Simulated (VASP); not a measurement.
Al3Cl: single point with PBE

Crystal: Al3Cl.

```
Al Cl
1.0
     4.36182    0.00000    0.00000
     0.00000    4.36182    0.00000
     0.00000    0.00000    4.36182
Al Cl
3 1
Direct
  0.00000 0.50000 0.50000
  0.50000 0.00000 0.50000
  0.50000 0.50000 0.00000
  0.00000 0.00000 0.00000
```

```
Program             : VASP 6.6.1
Task                : single point
Functional          : PBE
Potentials or basis : VASP PAW PBE potentials, release 64 (Al, Cl)
Cutoff              : 500 eV
k mesh              : 5 × 5 × 5
Occupations         : gaussian, width 0.2 eV
Spin                : no spin polarisation
```

```json
{
  "Pressure": "-0.5 GPa",
  "Band gap on the k mesh": "zero (band 8 reaches 6.15 eV, above the bottom of band 9 at 5.42 eV)"
}
```

Levels at points of the mesh, in eV from the Fermi level:
| k point | band 4 | band 5 | band 6 | band 7 | band 8 | band 9 | band 10 | band 11 | band 12 | band 13 |
| --- | --- | --- | --- | --- | --- | --- | --- | --- | --- | --- |
| (0.00, 0.00, 0.00) | -5.31 | -5.31 | -1.54 | -1.54 | 0.38 | 0.38 | 0.38 | 3.79 | 4.76 | 4.76 |

It took 9.4 s on 1 thread of Intel Xeon 6975P-C (shared host), peak memory 0.17 GiB.
